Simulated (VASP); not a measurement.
Here is a VASP 6.6.1 calculation.

The input POSCAR:

```
SnO2
1.0
    2.9396146541      0.0000000000      0.0000000000
   -1.4698073271      2.5457809678      0.0000000000
    0.0000000000      0.0000000000     28.8864204808
Sn O
1 2
Direct
    0.3333333333      0.6666666667      0.3115650832
    0.6666666667      0.3333333333      0.3539509077
    0.6666666667      0.3333333333      0.2691792587
```

INCAR.step1

```
PREC = Accurate
ENCUT = 520
ISMEAR = 0
SIGMA = 0.01
LREAL = False
LASPH = True
NELM = 100
LDIPOL = True
IDIPOL = 3
DIPOL = 0.5 0.5 0.312
NBANDS = 20
GGA = PE
ALGO = Normal
EDIFF = 1E-4
LWAVE = True
LCHARG = False
```

The input INCAR.step2:

```
PREC = Accurate
ENCUT = 520
EDIFF = 1E-7
ISMEAR = 0
SIGMA = 0.01
LREAL = False
LASPH = True
NELM = 100
ALGO = Normal
ISIF = 2
LWAVE = False
LCHARG = False
LDIPOL = True
IDIPOL = 3
DIPOL = 0.5 0.5 0.312
METAGGA = R2SCAN
LMIXTAU = True
NBANDS = 20
ISTART = 1
```

The input KPOINTS:

```
regular mesh
0
Gamma
  12 12 1
```

Potentials or basis: VASP PAW PBE potentials, release 64 (Sn_d, O).

The run is started by

```console
$ cat potpaw_PBE.64/Sn_d/POTCAR potpaw_PBE.64/O/POTCAR > POTCAR
$ cp INCAR.step1 INCAR
$ mpirun -np 1 vasp_std > vasp.out
$ cp INCAR.step2 INCAR
$ mpirun -np 1 vasp_std > vasp.out
```

(1) What does it give for the largest force?

(2) Predict the band gap on the k mesh.

Results:

(1) 0.142 eV/Å.

(2) 1.63 eV, indirect (least direct gap 2.27 eV).

Caveat: the cell differs from its parent crystal (strain -4.0%); the PAW data sets were made with another functional, which shifts forces and pressure a little; spin-orbit coupling is left out, which moves the levels of the heavy elements.

Timing: the r2SCAN single point behind this (3 atoms in its input) needed 4 min on one MPI rank of Intel Xeon 6975P-C (Granite Rapids). The host was shared with other jobs, which can slow a run.
